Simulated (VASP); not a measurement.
Crystal: Rb.

```
Rb
1.0
    -2.83501    2.83501    2.83501
     2.83501   -2.83501    2.83501
     2.83501    2.83501   -2.83501
Rb
1
Direct
  0.00000 0.00000 0.00000
```

| Item | Value |
| --- | --- |
| Program | VASP 6.6.1 |
| Task | relaxation of cell and atoms |
| Functional | PBE |
| Dispersion | D3(BJ) |
| Potentials or basis | VASP PAW PBE potentials, release 64 (Rb_sv) |
| Cutoff | 500 eV |
| k mesh | 10 × 10 × 10 |
| Occupations | gaussian, width 0.1 eV |
| Spin | no spin polarisation |

At the start: pressure -0.2 GPa; volume 91.14 Å³/atom.

Task: Where does the relaxation end?

Result: Over 5 steps the energy falls by 3.1 meV/atom and the volume is 85.81 Å³/atom (-5.9 %); space group Im-3m (No. 229, to 0.1 Å) before and after.

The path:
```
step  energy change (eV)  largest force (eV/Å)  pressure (GPa)  volume (Å³)
   1              0.0000                0.0000           -0.17        91.14
   2             -0.0013                0.0000           -0.14        89.85
   3             -0.0029                0.0000           -0.05        87.08
   4             -0.0011                0.0000            0.17        81.73
   5             -0.0031                0.0000            0.00        85.81
```

Final structure:
```xyz
1
Lattice="-2.7786 2.7786 2.7786 2.7786 -2.7786 2.7786 2.7786 2.7786 -2.7786" Properties=species:S:1:pos:R:3 pbc="T T T"
Rb    0.0000    0.0000    0.0000
```

The PBE+D3(BJ) cell relaxation behind this took 54 s (wall time) on one MPI rank of Intel Xeon (Emerald Rapids). Command: `mpirun -np 1 vasp_std > vasp.out`. The host was shared, so the time is rough.
